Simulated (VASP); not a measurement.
# Sb (Pm-3m) in VASP: a series of runs

Sb is run at these levels: r2SCAN; tasks: relaxation of cell and atoms, single point.

All numbers are computed with VASP 6.6.1; they aren't measurements. Logs are shortened: lines on timing, memory, paths and dates and some standing lists are left out, and cuts for length are marked.

## (1) The cell of the first run

The structure is cubic, space group Pm-3m (No. 221). The conventional cell has a = 2.900 Å, b = 2.900 Å, c = 2.900 Å, α = 90.00°, β = 90.00°, γ = 90.00°. Within 3.8 Å of Sb (site symmetry m-3m) lie 6 Sb at 2.90 Å.

This isn't the form of Sb at room conditions, which is rhombohedral.

## (2) Relaxation of cell and atoms, r2SCAN

File POSCAR:

```
Sb
1.0
    2.8995676883      0.0000000000      0.0000000000
    0.0000000000      2.8995676883      0.0000000000
    0.0000000000      0.0000000000      2.8995676883
Sb
1
Direct
    0.0000000000      0.0000000000      0.0000000000
```

File INCAR.step1:

```
PREC = Accurate
ENCUT = 550
ISMEAR = 0
SIGMA = 0.1
LREAL = False
LASPH = True
NELM = 120
GGA = PE
ALGO = Normal
EDIFF = 1E-5
LWAVE = True
LCHARG = False
GGA_COMPAT = False
IBRION = 2
ISIF = 3
EDIFFG = -0.005
NELMIN = 4
NSW = 100
```

File INCAR.step2:

```
PREC = Accurate
ENCUT = 550
EDIFF = 1E-7
ISMEAR = 0
SIGMA = 0.1
LREAL = False
LASPH = True
NELM = 120
ALGO = Normal
ISIF = 3
LWAVE = False
LCHARG = False
METAGGA = R2SCAN
LMIXTAU = True
IBRION = 2
NSW = 80
EDIFFG = -0.05
ISTART = 1
GGA_COMPAT = False
NELMIN = 4
```

File KPOINTS:

```
Automatic mesh
0
Gamma
  8 8 8
```

Potentials or basis: VASP PAW PBE potentials, release 64 (Sb).

Command:

```console
$ cat potpaw_PBE.64/Sb/POTCAR > POTCAR
$ cp INCAR.step1 INCAR
$ mpirun -np 1 vasp_std > vasp.out
$ cp INCAR.step2 INCAR
$ mpirun -np 1 vasp_std > vasp.out
```

OUTCAR:

```text
PREC = Accurate
   ENCUT = 550
   EDIFF = 1E-7
   ISMEAR = 0
   LREAL = False
   LASPH = True
   NELM = 120
   ISIF = 3
   METAGGA = R2SCAN
   IBRION = 2
   NSW = 80
   EDIFFG = -0.05
   ISTART = 1
   NELMIN = 4

 ion  position               nearest neighbor table
   1  0.000  0.000  0.000-

  LATTYP: Found a simple cubic cell.
 ALAT       =     2.8995676883

  Lattice vectors:

 A1 = (   2.8995676883,   0.0000000000,   0.0000000000)
 A2 = (   0.0000000000,   2.8995676883,   0.0000000000)
 A3 = (   0.0000000000,   0.0000000000,   2.8995676883)

Analysis of symmetry for initial positions (statically):
=====================================================================
 Subroutine PRICEL returns:
 Original cell was already a primitive cell.

 Routine SETGRP: Setting up the symmetry group for a
 simple cubic supercell.

 Subroutine GETGRP returns: Found 48 space group operations
 (whereof 48 operations were pure point group operations)
 out of a pool of 48 trial point group operations.

The static configuration has the point symmetry O_h .

Analysis of symmetry for dynamics (positions and initial velocities):
=====================================================================
 Subroutine PRICEL returns:
 Original cell was already a primitive cell.

 Routine SETGRP: Setting up the symmetry group for a
 simple cubic supercell.

 Subroutine GETGRP returns: Found 48 space group operations
 (whereof 48 operations were pure point group operations)
 out of a pool of 48 trial point group operations.

The dynamic configuration has the point symmetry O_h .

 Subroutine INISYM returns: Found 48 space group operations
 (whereof 48 operations are pure point group operations),
 and found     1 'primitive' translations

----------------------------------------------------------------------------------------

                                     Primitive cell

  volume of cell :      24.3781

  direct lattice vectors                    reciprocal lattice vectors
     2.899567688  0.000000000  0.000000000     0.344878998  0.000000000  0.000000000
     0.000000000  2.899567688  0.000000000     0.000000000  0.344878998  0.000000000
     0.000000000  0.000000000  2.899567688     0.000000000  0.000000000  0.344878998

  length of vectors
     2.899567688  2.899567688  2.899567688     0.344878998  0.344878998  0.344878998

  position of ions in fractional coordinates (direct lattice)
     0.000000000  0.000000000  0.000000000

  ion indices of the primitive-cell ions
   primitive index   ion index
                 1           1

----------------------------------------------------------------------------------------

 KPOINTS: Automatic mesh

Automatic generation of k-mesh.
 Grid dimensions read from file:
 generate k-points for:    8    8    8

 Generating k-lattice:

  Cartesian coordinates                     Fractional coordinates (reciprocal lattice)
     0.043109875  0.000000000  0.000000000     0.125000000  0.000000000  0.000000000
     0.000000000  0.043109875  0.000000000     0.000000000  0.125000000  0.000000000
     0.000000000  0.000000000  0.043109875     0.000000000  0.000000000  0.125000000

  Length of vectors
     0.043109875  0.043109875  0.043109875

  Shift w.r.t. Gamma in fractional coordinates (k-lattice)
     0.000000000  0.000000000  0.000000000

 Subroutine IBZKPT returns following result:
 ===========================================

 Found     35 irreducible k-points:

 Following reciprocal coordinates:
            Coordinates               Weight
  0.000000  0.000000  0.000000      1.000000
  0.125000  0.000000  0.000000      6.000000
  0.250000  0.000000  0.000000      6.000000
  0.375000  0.000000  0.000000      6.000000
  0.500000  0.000000  0.000000      3.000000
  0.125000  0.125000  0.000000     12.000000
[... 16 lines left out ...]
  0.375000  0.375000  0.125000     24.000000
  0.500000  0.375000  0.125000     24.000000
 [... further k-points ...]
   k-points           NKPTS =     35   k-points in BZ     NKDIM =     35   number of bands    NBANDS=      6
   number of dos      NEDOS =    301   number of ions     NIONS =      1
   total plane-waves  NPLWV =  13824
   dimension x,y,z NGX =    24 NGY =   24 NGZ =   24
   dimension x,y,z NGXF=    48 NGYF=   48 NGZF=   48
   ions per type =               1
   NGX,Y,Z   is equivalent  to a cutoff of  13.76, 13.76, 13.76 a.u.
   NGXF,Y,Z  is equivalent  to a cutoff of  27.52, 27.52, 27.52 a.u.
 SYSTEM =  unknown system
   PREC   = accura    normal or accurate (medium, high low for compatibility)
   ISTART =      1    job   : 0-new  1-cont  2-samecut
   ICHARG =      0    charge: 1-file 2-atom 10-const
   ISPIN  =      1    spin polarized calculation?
   LNONCOLLINEAR =      F non collinear calculations
   LSORBIT =      F    spin-orbit coupling
   LASPH  =      T    aspherical Exc in radial PAW
   ENCUT  =  550.0 eV  40.42 Ry    6.36 a.u.   5.54  5.54  5.54*2*pi/ulx,y,z
   NELM   =    120;   NELMIN=  4; NELMDL=  0     # of ELM steps
   EDIFF  = 0.1E-06   stopping-criterion for ELM
   LREAL  =      F    real-space projection
   EDIFFG = -.5E-01   stopping-criterion for IOM
   NSW    =     80    number of steps for IOM
   IBRION =      2    ionic relax: 0-MD 1-quasi-New 2-CG
   NFREE  =      1    steps in history (QN), initial steepest desc. (CG)
   ISIF   =      3    stress and relaxation
   ISYM   =      2    0-nonsym 1-usesym 2-fastsym
   POTIM  = 0.5000    time-step for ionic-motion
   TEBEG  =    0.0;   TEEND  =   0.0 temperature during run
   PSTRESS=    0.0 pullay stress
   NELECT =       5.0000    total number of electrons
   NUPDOWN=      -1.0000    fix difference up-down
   EMIN   =  10.00;   EMAX   =-10.00  energy-range for DOS
   EFERMI =   0.00;   METHOD = LEGACY
   ISMEAR =     0;   SIGMA  =   0.10  broadening in eV -4-tet -1-fermi 0-gaus
   EFERMI_NEDOS =   21; number of points for ismear=-14 and -15
   IALGO  =     38    algorithm
   IMIX   =      4    mixing-type and parameters
     AMIX     =   0.40;   BMIX     =  1.00
     AMIX_MAG =   1.60;   BMIX_MAG =  1.00
  volume/ion in A,a.u.               =      24.38       164.51
  Fermi-wavevector in a.u.,A,eV,Ry     =   0.965454  1.824443 12.682010  0.932101
  Thomas-Fermi vector in A             =   2.095172
   LORBIT       =      0    0 simple, 1 ext, 2 COOP (PROOUT), +10 PAW based schemes
   METAGGA = R2SCAN    functional components
   LHFCALC =     F    Hartree Fock is set to
   AEXX    =    0.0000 exact exchange contribution
   IVDW    =     0    specifies the selected vdW correction
   LEPSILON=     F    determine dielectric tensor
   LRPA    =     F    only Hartree local field effects (RPA)
 conjugate gradient relaxation of ions
 non-spin polarized calculation
 Gauss-broadening in eV      SIGMA  =   0.10
  energy-cutoff  :      550.00
  volume of cell :       24.38
 maximum number of plane-waves:       739
 NGX is ok and might be reduce to    24

--------------------------------------- Ionic step        1  -------------------------------------------

 number of electron       4.9999999 magnetization

 Free energy of the ion-electron system (eV)
  ---------------------------------------------------
  ext. energy  EPLUGINS =         0.00000000
  ---------------------------------------------------
  free energy    TOTEN  =       -25.37107192 eV

  energy without entropy =      -25.36580655  energy(sigma->0) =      -25.36843924

------------------------ aborting loop because EDIFF is reached ----------------------------------------

  FORCE on cell =-STRESS in cart. coord.  units (eV):
  Direction    XX          YY          ZZ          XY          YZ          ZX
  --------------------------------------------------------------------------------------
  -------------------------------------------------------------------------------------
  Total        2.6301535      2.6301535      2.6301535     -0.0000000      0.0000000      0.0000000
  in kB      172.8589727    172.8589727    172.8589727     -0.0000000      0.0000000      0.0000000
  external PRESSURE =     172.8589727 kB  Pullay stress =       0.0000000 kB
[... 20 lines left out ...]
  energy  without entropy=      -25.3658065523  energy(sigma->0) =      -25.36843924

--------------------------------------- Ionic step        2  -------------------------------------------

 number of electron       4.9999998 magnetization

 E-fermi :   5.1613     XC(G=0):  -9.4283

 val. band max:        5.1537805131   @ k =   0.3750   0.2500   0.1250
 cond. band min:       5.3455316266   @ k =   0.5000   0.2500   0.0000
 fundamental gap:      0.1917511135
 Fermi energy:         5.1612727259

 k-point     1 :       0.0000    0.0000    0.0000
  band No.  band energies     occupation
      1      -6.6335      2.00000
      2       8.2216      0.00000
      3       8.2216      0.00000
      4       8.2216      0.00000
      5      12.3312      0.00000
      6      12.3312      0.00000

 k-point     2 :       0.1250    0.0000    0.0000
  band No.  band energies     occupation
      1      -6.4330      2.00000
      2       6.2882      0.00000
      3       8.4095      0.00000
      4       8.4095      0.00000
      5      12.5017      0.00000
      6      13.1101      0.00000
[... 230 lines left out ...]
  energy  without entropy=      -25.4797736423  energy(sigma->0) =      -25.48246300

--------------------------------------- Ionic step        3  -------------------------------------------

 number of electron       4.9999999 magnetization

 Free energy of the ion-electron system (eV)
  ---------------------------------------------------
  ext. energy  EPLUGINS =         0.00000000
  ---------------------------------------------------
  free energy    TOTEN  =       -25.61701754 eV

  energy without entropy =      -25.61169143  energy(sigma->0) =      -25.61435449

 E-fermi :   7.0337     XC(G=0): -10.1238

 val. band max:        7.0263028290   @ k =   0.3750   0.2500   0.1250
 cond. band min:       7.2467967911   @ k =   0.3750   0.2500   0.2500
 fundamental gap:      0.2204939621
 Fermi energy:         7.0337343053

 k-point     1 :       0.0000    0.0000    0.0000
  band No.  band energies     occupation
      1      -5.9090      2.00000
      2      10.5333      0.00000
      3      10.5333      0.00000
      4      10.5333      0.00000
      5      14.3368      0.00000
      6      14.3368      0.00000

 k-point     2 :       0.1250    0.0000    0.0000
  band No.  band energies     occupation
      1      -5.6701      2.00000
      2       8.2131      0.00000
      3      10.7681      0.00000
      4      10.7681      0.00000
      5      14.5235      0.00000
      6      15.5220      0.00000
[... 226 lines left out ...]
  FREE ENERGIE OF THE ION-ELECTRON SYSTEM (eV)
  ---------------------------------------------------
  free  energy   TOTEN  =       -25.6170175442 eV

  energy  without entropy=      -25.6116914279  energy(sigma->0) =      -25.61435449

 reached required accuracy - stopping structural energy minimisation
```

Wall time 2.2 min (1 thread of Intel Xeon 8481C, shared host); peak memory 0.14 GiB.

Results:

```
Free energy                           : -25.6170 eV
Relaxed volume                        : 29.76 Å³/atom
Relaxed cell                          : a = 3.099 Å, b = 3.099 Å, c = 3.099 Å, α = 90.00°, β = 90.00°, γ = 90.00°
Space group after relaxing (to 0.1 Å) : Pm-3m (No. 221)
Energy gained by relaxing             : 245.9 meV/atom
Ionic steps                           : 3
Pressure after relaxing               : -0.1 GPa
Band gap on the k mesh                : zero (an odd number of electrons rules out a gap without spin polarisation)
```

The path:
```csv
step,energy change (eV),largest force (eV/Å),pressure (GPa),volume (Å³)
1,0.0000,0.0000,17.29,24.38
2,-0.1141,0.0000,-6.96,34.89
3,-0.2459,0.0000,-0.14,29.76
```

Final structure:
```
Sb
1.0
     3.09894    0.00000    0.00000
     0.00000    3.09894    0.00000
     0.00000    0.00000    3.09894
Sb
1
Direct
  0.00000 0.00000 0.00000
```

Caveat: the volume moved by over 15 % at a fixed basis, so the end points are rough; the PAW data sets were made with another functional, which shifts forces and pressure a little; spin-orbit coupling is left out, which moves the levels of the heavy elements; an odd number of electrons without spin polarisation forces a metal; a magnetic or distorted state may lie lower.

## (3) Single point, r2SCAN

This run uses another cell than the first one, of 29.66 Å³/atom.

File POSCAR:

```
Sb
1.0
    3.0953071274      0.0000000000      0.0000000000
    0.0000000000      3.0953071274      0.0000000000
    0.0000000000      0.0000000000      3.0953071274
Sb
1
Direct
    0.0000000000      0.0000000000      0.0000000000
```

File INCAR.step1:

```
PREC = Accurate ; ENCUT = 550
ISMEAR = 0 ; SIGMA = 0.1
LREAL = False ; LASPH = True
NELM = 120 ; NBANDS = 8
GGA = PE ; ALGO = Normal
EDIFF = 1E-5 ; LWAVE = True
LCHARG = False ; GGA_COMPAT = False
```

File INCAR.step2:

```
PREC = Accurate ; ENCUT = 550
EDIFF = 1E-6 ; ISMEAR = 0
SIGMA = 0.1 ; LREAL = False
LASPH = True ; NELM = 120
ALGO = Normal ; ISIF = 2
LWAVE = False ; LCHARG = False
METAGGA = R2SCAN ; LMIXTAU = True
NBANDS = 8 ; ISTART = 1
GGA_COMPAT = False
```

File KPOINTS:

```
regular mesh
0
Gamma
  8 8 8
```

Potentials or basis: VASP PAW PBE potentials, release 64 (Sb).

Command:

```console
$ cat potpaw_PBE.64/Sb/POTCAR > POTCAR
$ cp INCAR.step1 INCAR
$ mpirun -np 1 vasp_std > vasp.out
$ cp INCAR.step2 INCAR
$ mpirun -np 1 vasp_std > vasp.out
```

Wall time 16 s (1 thread of Intel Xeon 8481C, shared host); peak memory 0.14 GiB.

The run converged. Its results:

- Free energy: -25.6173 eV
- Pressure: 0.1 GPa
- Band gap on the k mesh: zero (an odd number of electrons rules out a gap without spin polarisation)

Levels at points of the mesh, in eV from the Fermi level:
```
           k point  band 1  band 2  band 3  band 4  band 5  band 6  band 7  band 8
(0.00, 0.00, 0.00)  -12.97    3.51    3.51    3.51    7.31    7.31    9.23   18.54
(0.50, 0.00, 0.00)  -10.38   -5.86    5.66    5.66    9.41   11.41   12.06   12.06
(0.50, 0.50, 0.00)   -7.57   -3.76   -3.76    2.51    7.89   13.61   14.00   14.00
(0.50, 0.50, 0.50)   -4.37   -1.77   -1.77   -1.77    5.22    5.22    5.22    7.59
```

Caveat: the PAW data sets were made with another functional, which shifts forces and pressure a little; spin-orbit coupling is left out, which moves the levels of the heavy elements; an odd number of electrons without spin polarisation forces a metal; a magnetic or distorted state may lie lower.

The gap in the log of VASP goes by the Fermi energy; the results here count the filled bands.